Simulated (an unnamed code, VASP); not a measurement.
One calculation of PbS, two programs

INCAR

```
SYSTEM = PbS
ALGO = Normal ; EDIFF = 1E-6
ENCUT = 520 ; GGA = PE
GGA_COMPAT = .FALSE. ; ISIF = 2
ISMEAR = -1 ; LASPH = .TRUE.
LCHARG = .FALSE. ; LORBIT = 11
LORBMOM = .TRUE. ; LREAL = .FALSE.
LSORBIT = .TRUE. ; LWAVE = .FALSE.
MAGMOM = 0 0 0 0 0 0 ; NBANDS = 32
NELM = 150 ; PREC = Accurate
SIGMA = 0.02
```

KPOINTS

```
k-points
0
G
  8 8 8
  0 0 0
```

POSCAR

```
PbS
1.0
    0.0000000000      2.9872321667      2.9872321667
    2.9872321667      0.0000000000      2.9872321667
    2.9872321667      2.9872321667      0.0000000000
Pb S
1 1
Direct
    0.0000000000      0.0000000000      0.0000000000
    0.5000000000      0.5000000000      0.5000000000
```

Input for the unnamed code:

```yaml
crystal:
  lattice:
    - [0.0, 2.9872321667, 2.9872321667]
    - [2.9872321667, 0.0, 2.9872321667]
    - [2.9872321667, 2.9872321667, 0.0]
  atoms:
    - { symbol: Pb, position: [0.0, 0.0, 0.0] }
    - { symbol: S, position: [0.5, 0.5, 0.5] }
kpoints:
  mp_grid: { grid: [8, 8, 8] }
  band_path:
    path:
      - [0.0, 0.0, 0.0]
      - [0.5, 0.0, 0.5]
      - [0.625, 0.25, 0.625]
      - [0.375, 0.375, 0.75]
      - [0.5, 0.5, 0.5]
      - [0.5, 0.25, 0.75]
      - [0.0, 0.0, 0.5]
    npoints: 1
hamiltonian:
  xc: pbe
scf:
  occupations: { method: fermi_dirac, width: 0.02 }
  n_extra_bands: 8
magnetization:
  noncollinear: true
  spin_orbit: true
output:
  forces: true
  stress: true
  eigenvalues: true
```

Alike in both runs: task single point; functional PBE; k mesh 8 × 8 × 8; occupations fermi-dirac, width 0.02 eV; non-collinear spin, spin-orbit coupling.

|  | VASP | unnamed code |
| --- | --- | --- |
| version | VASP 6.6.1 | unnamed code |
| potentials or method | VASP PAW PBE potentials, release 64 (Pb_d, S) | plane waves, PAW |
| plane-wave cutoff (eV) | 520 | 420 |
| valence electrons in the cell | 20 | 20 |

```csv
,VASP,unnamed code,unnamed code less VASP
pressure (GPa),0.7,0.6,-0.11
```

With one functional, cell and mesh, what is left measures potentials, basis and numerics.

How long it took:

- unnamed code: 1.5 s of wall time on 4 threads of an Intel Xeon 6975P-C (Granite Rapids), started by `dft run input.yaml --threads 4 --pin off --max-ram 7372MiB --backend cpu --events-out ev --progress --plain --runs-dir out`.

Each time is that of a single run on a host shared with other jobs, which can slow it. A run may also have computed things that aren't shown. The unnamed code was a development build. These times show the scale of the cost.
